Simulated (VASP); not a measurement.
Wanted: the native input for a VASP 6.6.1 run.

| Quantity | Value |
| --- | --- |
| Task | single point |
| Functional | PBE |
| Potentials or basis | VASP PAW PBE potentials, release 64 (Na_pv, Cd, In_d) |
| Cutoff | 520 eV |
| k mesh | 12 × 12 × 14 |
| Occupations | gaussian, width 0.1 eV |
| Spin | no spin polarisation |
| Dipole correction | no |
| Further INCAR settings | ALGO = Fast; EDIFF = 1e-06; NBANDS = 23 |

The structure of NaCdIn lies in POSCAR:

```
NaCdIn
1.0
    5.2018693541      0.0000000028      0.0000000000
   -2.6009346794      4.5049510064      0.0000000000
    0.0000000000      0.0000000000      3.5222114024
Na Cd In
1 1 1
Direct
    0.0000000000      0.0000000000      0.0000000000
    0.6666666667      0.3333333333      0.5000000000
    0.3333333333      0.6666666667      0.5000000000
```

The input as run:

INCAR

```
SYSTEM = NaCdIn
PREC     = Accurate       ! precision mode
ENCUT    = 520            ! plane-wave cutoff, eV
EDIFF    = 1E-6           ! SCF threshold, eV
ISMEAR   = 0              ! smearing method
SIGMA    = 0.1            ! smearing width, eV
LREAL    = .FALSE.        ! projectors in reciprocal space
LASPH    = .TRUE.         ! aspherical terms in the spheres
NELM     = 80             ! most SCF steps
ALGO     = Fast           ! electronic algorithm
ISIF     = 2              ! what is computed and relaxed
LWAVE    = .FALSE.        ! write WAVECAR
LCHARG   = .FALSE.        ! write CHGCAR
GGA      = PE             ! functional
NBANDS   = 23             ! bands
```

KPOINTS

```
Automatic mesh
0
G
  12 12 14
  0 0 0
```

Potentials or basis: VASP PAW PBE potentials, release 64 (Na_pv, Cd, In_d).

Run with:

```bash
$ cat potpaw_PBE.64/Na_pv/POTCAR potpaw_PBE.64/Cd/POTCAR potpaw_PBE.64/In_d/POTCAR > POTCAR
$ mpirun -np 1 vasp_std > vasp.out
```

Results of the run:

```json
{
  "Pressure": "-1.2 GPa",
  "Band gap on the k mesh": "zero (bands 16 and 17 overlap by 2.85 eV)"
}
```

Caveat: spin-orbit coupling is left out, which moves the levels of the heavy elements.

Run time: 3.1 min on 1 thread of Intel(R) Xeon(R) Platinum 8488C (Sapphire Rapids), with other jobs on the host, peak memory 0.43 GiB.
